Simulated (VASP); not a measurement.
# Ga2H (C2/m) in VASP: relaxation of cell and atoms with PBE

Aim: the relaxation of cell and atoms of Ga2H with PBE.

Program: VASP 6.6.1. These are calculated values, not measurements. Logs are shortened: lines on timing, memory, paths and dates and some standing lists are left out, and cuts for length are marked.

## Step 1: The cell of the first run

The structure is monoclinic, space group C2/m (No. 12). The conventional cell has a = 4.793 Å, b = 2.895 Å, c = 6.294 Å, α = 90.00°, β = 90.28°, γ = 90.00°. Ga (site symmetry m) has 1 H at 1.76 Å within 2.3 Å. Within 2.3 Å of H (site symmetry 2/m) lie 2 Ga at 1.76 Å.

## Step 2: Relaxation of cell and atoms, PBE

Contents of INCAR:

```
PREC = Accurate
ENCUT = 600
EDIFF = 1E-7
ISMEAR = 0
SIGMA = 0.1
LREAL = False
LASPH = True
NELM = 100
ALGO = Normal
ISIF = 3
LWAVE = False
LCHARG = False
GGA = PE
IBRION = 2
NSW = 80
EDIFFG = -0.01
```

Contents of KPOINTS:

```
Automatic mesh
0
Gamma
  16 16 8
```

Contents of POSCAR:

```
Ga2H
1.0
    2.3942347468     -1.4473142805      0.1012215658
    2.3942347468      1.4473142805      0.1012215658
   -0.2346468799      0.0000000000      6.2898202969
Ga H
2 1
Direct
    0.5024717652      0.5024717652      0.7206130325
    0.4975282348      0.4975282348      0.2793869675
    0.5000000000      0.5000000000      0.0000000000
```

Potentials or basis: VASP PAW PBE potentials, release 64 (Ga_d, H).

Launch:

```bash
cat potpaw_PBE.64/Ga_d/POTCAR potpaw_PBE.64/H/POTCAR > POTCAR
mpirun -np 1 vasp_std > vasp.out
```

OUTCAR:

```text
PREC = Accurate
   ENCUT = 600
   EDIFF = 1E-7
   ISMEAR = 0
   LREAL = False
   LASPH = True
   NELM = 100
   ISIF = 3
   GGA = PE
   IBRION = 2
   NSW = 80
   EDIFFG = -0.01

 ion  position               nearest neighbor table
   1  0.502  0.502  0.721-   3 1.76   2 2.78
   2  0.498  0.498  0.279-   3 1.76   1 2.78
   3  0.500  0.500  0.000-   1 1.76   2 1.76

  LATTYP: Found a base centered monoclinic cell.
 ALAT       =     4.7927469485
 B/A-ratio  =     0.6039602324
 C/A-ratio  =     1.3132751821
 COS(beta)  =    -0.0049635045

  Lattice vectors:

 A1 = (  -2.3942347468,   1.4473142805,  -0.1012215658)
 A2 = (  -2.3942347468,  -1.4473142805,  -0.1012215658)
 A3 = (  -0.2346468799,   0.0000000000,   6.2898202969)

Analysis of symmetry for initial positions (statically):
=====================================================================
 Subroutine PRICEL returns:
 Original cell was already a primitive cell.

 Routine SETGRP: Setting up the symmetry group for a
 base centered monoclinic supercell.

 Subroutine GETGRP returns: Found  4 space group operations
 (whereof  4 operations were pure point group operations)
 out of a pool of  4 trial point group operations.

The static configuration has the point symmetry C_2h.

Analysis of symmetry for dynamics (positions and initial velocities):
=====================================================================
 Subroutine PRICEL returns:
 Original cell was already a primitive cell.

 Routine SETGRP: Setting up the symmetry group for a
 base centered monoclinic supercell.

 Subroutine GETGRP returns: Found  4 space group operations
 (whereof  4 operations were pure point group operations)
 out of a pool of  4 trial point group operations.

The dynamic configuration has the point symmetry C_2h.

 Subroutine INISYM returns: Found  4 space group operations
 (whereof  4 operations are pure point group operations),
 and found     1 'primitive' translations

----------------------------------------------------------------------------------------

                                     Primitive cell
[... 91 lines left out ...]
   ENCUT  =  600.0 eV  44.10 Ry    6.64 a.u.   5.59  5.59 12.57*2*pi/ulx,y,z
   NELM   =    100;   NELMIN=  2; NELMDL= -5     # of ELM steps
   EDIFF  = 0.1E-06   stopping-criterion for ELM
   LREAL  =      F    real-space projection
   EDIFFG = -.1E-01   stopping-criterion for IOM
   NSW    =     80    number of steps for IOM
   IBRION =      2    ionic relax: 0-MD 1-quasi-New 2-CG
   NFREE  =      1    steps in history (QN), initial steepest desc. (CG)
   ISIF   =      3    stress and relaxation
   ISYM   =      2    0-nonsym 1-usesym 2-fastsym
   POTIM  = 0.5000    time-step for ionic-motion
   TEBEG  =    0.0;   TEEND  =   0.0 temperature during run
   PSTRESS=    0.0 pullay stress
   NELECT =      27.0000    total number of electrons
   NUPDOWN=      -1.0000    fix difference up-down
   EMIN   =  10.00;   EMAX   =-10.00  energy-range for DOS
   EFERMI =   0.00;   METHOD = LEGACY
   ISMEAR =     0;   SIGMA  =   0.10  broadening in eV -4-tet -1-fermi 0-gaus
   EFERMI_NEDOS =   21; number of points for ismear=-14 and -15
   IALGO  =     38    algorithm
   IMIX   =      4    mixing-type and parameters
     AMIX     =   0.40;   BMIX     =  1.00
     AMIX_MAG =   1.60;   BMIX_MAG =  1.00
  volume/ion in A,a.u.               =      14.55        98.21
  Fermi-wavevector in a.u.,A,eV,Ry     =   1.394768  2.635730 26.468476  1.945378
  Thomas-Fermi vector in A             =   2.518285
   LORBIT       =      0    0 simple, 1 ext, 2 COOP (PROOUT), +10 PAW based schemes
   GGA     = PE    functional components
   LHFCALC =     F    Hartree Fock is set to
   AEXX    =    0.0000 exact exchange contribution
   IVDW    =     0    specifies the selected vdW correction
   LEPSILON=     F    determine dielectric tensor
   LRPA    =     F    only Hartree local field effects (RPA)
 conjugate gradient relaxation of ions
 non-spin polarized calculation
 Gauss-broadening in eV      SIGMA  =   0.10
  energy-cutoff  :      600.00
  volume of cell :       43.66
 maximum number of plane-waves:      1481
   NGX = 11   NGY = 11   NGZ = 25

--------------------------------------- Ionic step        1  -------------------------------------------

 number of electron      27.0000005 magnetization

 Free energy of the ion-electron system (eV)
  ---------------------------------------------------
  ext. energy  EPLUGINS =         0.00000000
  ---------------------------------------------------
  free energy    TOTEN  =        -8.79944445 eV

  energy without entropy =       -8.79580369  energy(sigma->0) =       -8.79762407

------------------------ aborting loop because EDIFF is reached ----------------------------------------

  FORCE on cell =-STRESS in cart. coord.  units (eV):
  Direction    XX          YY          ZZ          XY          YZ          ZX
  --------------------------------------------------------------------------------------
  -------------------------------------------------------------------------------------
  Total        0.1393975     -0.4206999      0.0053895      0.0000000      0.0000000     -0.0167268
  in kB        5.1154426    -15.4383450      0.1977784      0.0000000      0.0000000     -0.6138214
  external PRESSURE =      -3.3750413 kB  Pullay stress =       0.0000000 kB
[... 172 lines left out ...]
--------------------------------------- Ionic step        6  -------------------------------------------

 number of electron      27.0000014 magnetization

 Free energy of the ion-electron system (eV)
  ---------------------------------------------------
  ext. energy  EPLUGINS =         0.00000000
  ---------------------------------------------------
  free energy    TOTEN  =        -8.80683066 eV

  energy without entropy =       -8.80335413  energy(sigma->0) =       -8.80509240

 E-fermi :   4.4481     XC(G=0): -10.5617

 val. band max:        4.4433376748   @ k =  -0.2500   0.3750   0.1250
 cond. band min:       4.4665779157   @ k =  -0.3750   0.3125   0.1250
 fundamental gap:      0.0232402409
 Fermi energy:         4.4481269277

 k-point     1 :       0.0000    0.0000    0.0000
  band No.  band energies     occupation
      1     -10.6373      2.00000
      2     -10.4297      2.00000
      3     -10.4022      2.00000
      4     -10.4015      2.00000
      5     -10.3900      2.00000
      6     -10.3893      2.00000
[... 457 lines left out ...]
      4     -10.3992      2.00000
      5     -10.3700      2.00000
      6     -10.3520      2.00000
[... 9 lines left out ...]
     16      14.4455      0.00000
     17      15.2570      0.00000

 [... further k-points ...]
[... 5 lines left out ...]
  --------------------------------------------------------------------------------------
  -------------------------------------------------------------------------------------
  Total       -0.0183345     -0.0097716     -0.0002857      0.0000000      0.0000000     -0.0002720
  in kB       -0.6802383     -0.3625424     -0.0106008      0.0000000      0.0000000     -0.0100919
  external PRESSURE =      -0.3511272 kB  Pullay stress =       0.0000000 kB
[... 18 lines left out ...]
  FREE ENERGIE OF THE ION-ELECTRON SYSTEM (eV)
  ---------------------------------------------------
  free  energy   TOTEN  =        -8.8068306624 eV

  energy  without entropy=       -8.8033541329  energy(sigma->0) =       -8.80509240

 reached required accuracy - stopping structural energy minimisation
```

Run time: 37 min. Hardware: 1 thread of Intel Xeon 8259CL, shared host; peak memory 0.57 GiB.

What came out:

```
Free energy                           : -8.8068 eV
Relaxed volume                        : 14.39 Å³/atom
Relaxed cell                          : a = 2.820 Å, b = 2.820 Å, c = 6.270 Å, α = 89.92°, β = 89.92°, γ = 59.98°
Space group after relaxing (to 0.1 Å) : P6/mmm (No. 191)
Energy gained by relaxing             : 2.5 meV/atom
Ionic steps                           : 6
Pressure after relaxing               : 0.0 GPa
Largest force after relaxing          : 0.005 eV/Å
Band gap on the k mesh                : zero (an odd number of electrons rules out a gap without spin polarisation)
```

Forces in eV/Å, atoms in the order of the input:
```
Ga  -0.005  0.000 -0.001
Ga   0.005  0.000  0.001
H    0.000  0.000  0.000
```

The path:
```csv
step,energy change (eV),largest force (eV/Å),pressure (GPa),volume (Å³)
1,0.0000,0.0717,-0.34,43.66
2,-0.0031,0.0343,-0.24,43.47
3,-0.0058,0.0475,0.06,43.02
4,-0.0070,0.0066,0.25,42.96
5,-0.0071,0.0125,0.30,42.93
6,-0.0074,0.0048,-0.04,43.18
```

Final structure:
```
Ga H
1.0
     2.44076   -1.40973    0.09894
     2.44076    1.40973    0.09894
    -0.24426    0.00000    6.26532
Ga H
2 1
Direct
  0.50213 0.50213 0.71906
  0.49787 0.49787 0.28094
  0.50000 0.50000 0.00000
```

Levels at points of the mesh, in eV from the Fermi level:
```csv
k point,band 10,band 11,band 12,band 13,band 14,band 15,band 16,band 17
"(0.00, 0.00, 0.00)",-14.61,-10.95,-7.78,-6.13,4.55,4.79,12.41,12.42
"(0.50, 0.00, 0.00)",-14.54,-5.79,-3.45,-2.07,-1.57,-1.30,4.30,7.41
"(0.50, 0.50, 0.00)",-14.54,-5.79,-3.46,-2.08,-1.58,-1.30,4.29,7.43
"(0.00, 0.00, 0.50)",-14.62,-10.03,-10.00,-2.43,-1.37,10.30,12.97,12.98
"(0.50, 0.00, 0.50)",-14.54,-5.47,-3.96,-3.00,-2.14,2.31,3.43,7.03
"(0.50, 0.50, 0.50)",-14.54,-5.47,-3.97,-3.00,-2.14,2.30,3.43,7.03
```

The gap in the log of VASP goes by the Fermi energy; the results here count the filled bands.